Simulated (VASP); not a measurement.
Crystal: NbC.

```
Nb C
1.0
     0.00000    2.23455    2.23455
     2.23455    0.00000    2.23455
     2.23455    2.23455    0.00000
Nb C
1 1
Direct
  0.00000 0.00000 0.00000
  0.50000 0.50000 0.50000
```

| Quantity | Value |
| --- | --- |
| Program | VASP 6.6.1 |
| Task | relaxation of cell and atoms |
| Functional | PBEsol |
| Potentials or basis | VASP PAW PBE potentials, release 64 (Nb_sv, C) |
| Cutoff | 600 eV |
| k mesh | 11 × 11 × 11 |
| Occupations | methfessel-paxton, width 0.1 eV |
| Spin | no spin polarisation |

At the start: pressure -4.5 GPa; volume 11.16 Å³/atom.

**Question.** How do energy, volume and symmetry change on relaxing?

**Answer.** Over 3 steps the energy falls by 2.3 meV/atom and the volume is 11.00 Å³/atom (-1.4 %); space group Fm-3m (No. 225, to 0.1 Å) before and after.

Step by step:
| step | energy change (eV) | largest force (eV/Å) | pressure (GPa) | volume (Å³) |
| --- | --- | --- | --- | --- |
| 1 | 0.0000 | 0.0000 | -4.52 | 22.32 |
| 2 | 0.0175 | 0.0000 | 10.74 | 21.31 |
| 3 | -0.0046 | 0.0000 | -0.05 | 22.00 |

Final structure:
```
Nb C
1.0
     0.00000    2.22384    2.22384
     2.22384    0.00000    2.22384
     2.22384    2.22384    0.00000
Nb C
1 1
Direct
  0.00000 0.00000 0.00000
  0.50000 0.50000 0.50000
```

Caveat: the PAW data sets were made with another functional, which shifts forces and pressure a little; an odd number of electrons without spin polarisation forces a metal; a magnetic or distorted state may lie lower.

The PBEsol cell relaxation behind this (2 atoms in its input) needed 2.1 min of wall time on one MPI rank of Intel Xeon 8259CL. Launch command: `mpirun -np 1 vasp_std > vasp.out`. The host was shared, so the time is rough.
